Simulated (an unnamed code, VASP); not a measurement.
**Zn2SiN2: VASP beside the unnamed code**

```xyz
5
Lattice="3.5798 0.0000 0.0000 -1.7899 3.1002 0.0000 0.0000 0.0000 7.1427" Properties=species:S:1:pos:R:3 pbc="T T T"
Zn    0.0000    0.0000    5.6603
Zn    0.0000    0.0000    1.4824
Si    0.0000    0.0000    0.0000
N     0.0000    0.0000    2.8948
N     0.0000    0.0000    4.2479
```

Alike in both runs: task single point; functional PBE; k mesh 6 × 6 × 4; occupations gaussian, width 0.1 eV; collinear spin.

|  | VASP | unnamed code |
| --- | --- | --- |
| version | VASP 6.6.1 | unnamed code |
| potentials or method | VASP PAW PBE potentials, release 64 (Zn, Si, N) | scalar-relativistic, plane waves, PAW |
| plane-wave cutoff (eV) | 520 | 420 |
| valence electrons in the cell | 38 | 38 |

```csv
,VASP,unnamed code,unnamed code less VASP
gap on the k mesh at the Fermi level (eV),none,none,-
rms of the force components (eV/Å),13.239,12.647,-0.5919
net moment per atom (μB),0.00,0.00,0.000
```

Atom by atom the forces differ by 0.719 eV/Å (rms over components). A gap of «none» marks a metal or a gap that the smearing closes. The functional is the same, so the differences come from potentials, cutoffs and numerics. The unnamed code's warnings: seeded moment not kept.

Run times:

|  | VASP | unnamed code |
| --- | --- | --- |
| wall time | not given | 8.6 s |
| run on | 1 core | 1 thread |
| processor | AMD EPYC 9R45 (Zen 5) | Arm Neoverse V2 |
| launch command | `mpirun -np 1 vasp_std > vasp.out` | `dft run input.yaml --threads 1 --pin off --max-ram 2560MiB --backend cpu --events-out ev --progress --plain --runs-dir out` |

Each time is that of a single run on a shared host, so it is rough. A run may also have computed things that aren't shown. The unnamed code was a development build. These times show the scale of the cost.
